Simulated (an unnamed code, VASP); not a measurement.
**Two plane-wave programs on ScAlN2**

```
CELL_PARAMETERS angstrom
-2.19674 2.19674 4.19665
2.19674 -2.19674 4.19665
2.19674 2.19674 -4.19665
ATOMIC_POSITIONS crystal
Sc 0.75000 0.25000 0.50000
Sc 0.00000 0.00000 0.00000
Al 0.25000 0.75000 0.50000
Al 0.50000 0.50000 0.00000
N 0.48787 0.98787 0.50000
N 0.26213 0.26213 0.00000
N 0.01213 0.51213 0.50000
N 0.73787 0.73787 0.00000
```

Alike in both runs: functional PBE; k mesh 10 × 10 × 10; occupations gaussian, width 0.02 eV; no spin polarisation.

The unnamed code relaxed the structure, and its values are those at the end. VASP's run is a single point on that final structure, the one shown.

|  | VASP | unnamed code |
| --- | --- | --- |
| version | VASP 6.6.1 | unnamed code |
| potentials or method | VASP PAW PBE potentials, release 64 (Sc_sv, Al, N) | scalar-relativistic, plane waves, PAW |
| plane-wave cutoff (eV) | 600 | 420 |
| valence electrons in the cell | 48 | 48 |

VASP gave:

* gap on the k mesh at the Fermi level (eV): 0.96
* least direct gap on the mesh (eV): 1.05
* pressure (GPa): 0.5
* rms of the force components (eV/Å): 0.019

Question: What did the unnamed code give for the same quantities?

Answer: gap on the k mesh at the Fermi level (eV): 0.98; least direct gap on the mesh (eV): 1.07; pressure (GPa): 0.0; rms of the force components (eV/Å): 0.000.

With one functional, cell and mesh, what is left measures potentials, basis and numerics.

How long it took:

|  | unnamed code | VASP |
| --- | --- | --- |
| wall time | 22 s | not given |
| run on | 2 threads | 1 core |
| processor | Intel Xeon 6975P-C (Granite Rapids) | virtual AMD Turin |
| launch command | `dft run input.yaml --threads 2 --pin off --max-ram 5120MiB --backend cpu --events-out ev --progress --plain --runs-dir out` | `mpirun -np 1 vasp_std > vasp.out` |

Each run was timed once on a shared host, so it is rough. The unnamed code's time covers its whole relaxation, of 5 steps. The unnamed code was a development build. These times show the scale of the cost.
